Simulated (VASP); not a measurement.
Runs of VASP 6.6.1 on LuSb. The structure is that of space group Pm-3m (No. 221), or close to it. The cells are those of the table. 

```csv
task,cell,cutoff (eV),gap on the mesh (eV),pressure (GPa)
single point,"a = 3.416 Å, 2 atoms",520,none,(a)
single point,"a = 3.490 Å, 2 atoms",520,none,20.7
relaxation of cell and atoms,"relaxed to 20 GPa from a = 3.740 Å, 2 atoms",600,none,20.1
relaxation of cell and atoms,"relaxed to 10 GPa from a = 3.740 Å, 2 atoms",600,none,10.1
```

Alike in all rows: level r2SCAN; potentials or basis VASP PAW PBE potentials, release 64 (Lu, Sb); no spin polarisation; k mesh 5 × 5 × 5; smearing fermi-dirac 0.1 eV.

Q: Estimate the missing entries.

A: (a) 30.8.

Caveats: some runs use coarse meshes; the PAW data sets were made with another functional, which shifts forces and pressure a little; spin-orbit coupling is left out, which moves the levels of the heavy elements; the cell is relaxed towards a set pressure, so the run minimises the enthalpy, not the energy (at least some runs).

A k mesh can miss the band edges, and the runs leave out spin-orbit coupling on Lu, Sb.

A gap of «none» marks levels without a gap at the run's occupations.

Wall-clock times with 2 atoms in the input: r2SCAN single point (2 runs), 24 to 28 s each; r2SCAN cell relaxation (2 runs), 6.2 to 14 min each. They ran on one MPI rank of Intel Xeon 8481C or Intel Xeon Platinum 8175M (Skylake/Cascade Lake). The times give a sense of scale, and aren't a controlled comparison. The hosts were shared, so the times are rough.
